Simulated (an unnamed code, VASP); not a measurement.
# KOs3 in VASP and in the unnamed code

```
K Os
1.0
    -2.04938    2.04938    4.57783
     2.04938   -2.04938    4.57783
     2.04938    2.04938   -4.57783
K Os
1 3
Cartesian
  0.0000 0.0000 0.0000
  0.0000 0.0000 4.5778
  2.0494 0.0000 2.2889
  0.0000 2.0494 2.2889
```

Alike in both runs: task relaxation of cell and atoms; functional PBE; k mesh 6 × 6 × 6; occupations gaussian, width 0.1 eV; no spin polarisation.

|  | VASP | unnamed code |
| --- | --- | --- |
| version | VASP 6.6.1 | unnamed code |
| potentials or method | VASP PAW PBE potentials, release 64 (K_sv, Os) | scalar-relativistic, plane waves, PAW |
| plane-wave cutoff (eV) | 600 | 420 |
| valence electrons in the cell | 33 | 57 |

```csv
,VASP,unnamed code,unnamed code less VASP
"gap on the k mesh at the Fermi level, each at its own relaxed structure (eV)",none,none,-
relaxed volume (Å³/atom),16.25,16.19,-0.059
relaxed length of the cell vector where the two differ most in proportion (Å),4.513,4.507,-0.0063
```

A gap of «none» marks a metal or a gap that the smearing closes. VASP's potentials hold 33 valence electrons a cell and the unnamed code's 57, so a difference there can come from the potentials and not from the codes.

The k mesh is coarse, so the values compare programs but aren't converged. Neither program's run includes spin-orbit coupling. Noted on VASP's run: the volume moved by over 15 %.

How long it took:

- unnamed code: 27 s of wall time on 1 thread of an Intel Xeon 6975P-C (Granite Rapids), started by `dft run input.yaml --threads 1 --pin off --max-ram 2560MiB --backend cpu --events-out ev --progress --plain --runs-dir out`.

Each time is that of a single run on a shared host, so it is rough. The unnamed code's time covers its whole relaxation, of 10 steps. The unnamed code was a development build. These times show the scale of the cost.
